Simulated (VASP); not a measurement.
The system is Be.

```
CELL_PARAMETERS angstrom
2.29950 0.00000 0.00000
-1.14975 1.99143 0.00000
0.00000 0.00000 3.60090
ATOMIC_POSITIONS crystal
Be 0.33333 0.66667 0.25000
Be 0.66667 0.33333 0.75000
```

- Program: VASP 6.6.1
- Task: relaxation of cell and atoms
- Functional: LDA
- Potentials or basis: VASP PAW LDA potentials, release 64 (Be)
- Cutoff: 600 eV
- k mesh: 9 × 9 × 6
- Occupations: gaussian, width 0.1 eV
- Spin: no spin polarisation

At the start: pressure -9.7 GPa; volume 8.24 Å³/atom.

Q: How do energy, volume and symmetry change on relaxing?

A: Over 3 steps the energy falls by 21.3 meV/atom and the volume is 7.59 Å³/atom (-8.0 %); space group P6_3/mmc (No. 194, to 0.1 Å) before and after.

The path:
```tsv
step	energy change (eV)	largest force (eV/Å)	pressure (GPa)	volume (Å³)
1	0.0000	0.0000	-9.66	16.49
2	-0.0420	0.0000	-1.43	15.33
3	-0.0427	0.0000	-0.13	15.18
```

Final structure:
```cif
data_structure
_symmetry_space_group_name_H-M 'P 1'
_symmetry_Int_Tables_number 1
_cell_length_a 2.2417
_cell_length_b 2.2417
_cell_length_c 3.4877
_cell_angle_alpha 90.000
_cell_angle_beta 90.000
_cell_angle_gamma 120.000
_cell_volume 15.18
loop_
_atom_site_label
_atom_site_type_symbol
_atom_site_fract_x
_atom_site_fract_y
_atom_site_fract_z
_atom_site_occupancy
Be1 Be 0.33333 0.66667 0.25000 1
Be2 Be 0.66667 0.33333 0.75000 1
```

Cost: the LDA cell relaxation behind this (2 atoms in its input) took 5.6 s of wall time on one MPI rank of Intel Xeon (Emerald Rapids). Launch command: `mpirun -np 1 vasp_std > vasp.out`. The host was shared with other jobs.
